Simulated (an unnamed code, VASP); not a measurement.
# Two plane-wave programs on IrPt2

```
Ir Pt
1.0
     3.31266    0.00000    0.00000
    -1.65633    2.86885    0.00000
     0.00000    0.00000    4.20695
Ir Pt
1 2
Cartesian
  0.0000 0.0000 0.0000
  0.0000 1.9126 1.0517
  1.6563 0.9563 3.1552
```

Change from the starting cell: species swapped into the Te2Pd type (P-3m1, No. 164).

Alike in both runs: task relaxation of cell and atoms; functional PBE; k mesh 7 × 7 × 5; occupations gaussian, width 0.2 eV; no spin polarisation.

```csv
,VASP,unnamed code
version,VASP 6.6.1,unnamed code
potentials or method,"VASP PAW PBE potentials, release 64 (Ir, Pt), cutoff 500 eV","scalar-relativistic, plane waves, PAW"
valence electrons in the cell,29,53
```

```csv
,VASP,unnamed code,unnamed code less VASP
"gap on the k mesh at the Fermi level, each at its own relaxed structure (eV)",none,none,-
relaxed volume (Å³/atom),17.82,17.86,+0.035
relaxed cell length with the largest relative difference (Å),4.523,4.485,-0.0376
```

A gap of «none» marks a metal or a gap that the smearing closes. VASP's potentials hold 29 valence electrons a cell and the unnamed code's 53, so a difference there can come from the potentials and not from the codes.

Spin-orbit coupling is off throughout. Noted on VASP's run: the volume moved by over 15 %.

Run times:

|  | VASP | unnamed code |
| --- | --- | --- |
| wall time | not given | 14 s |
| run on | 1 core | 1 thread |
| processor | Intel Xeon Platinum 8375C (Ice Lake) | Intel Xeon Platinum 8488C (Sapphire Rapids) |
| launch command | `mpirun -np 1 vasp_std > vasp.out` | `dft run input.yaml --threads 1 --pin off --max-ram 2560MiB --backend cpu --events-out ev --progress --plain --runs-dir out` |

Each run was timed once on a host shared with other jobs, which can slow it. The unnamed code's time covers its whole relaxation, of 9 steps. The unnamed code was a development build. These times show the scale of the cost.
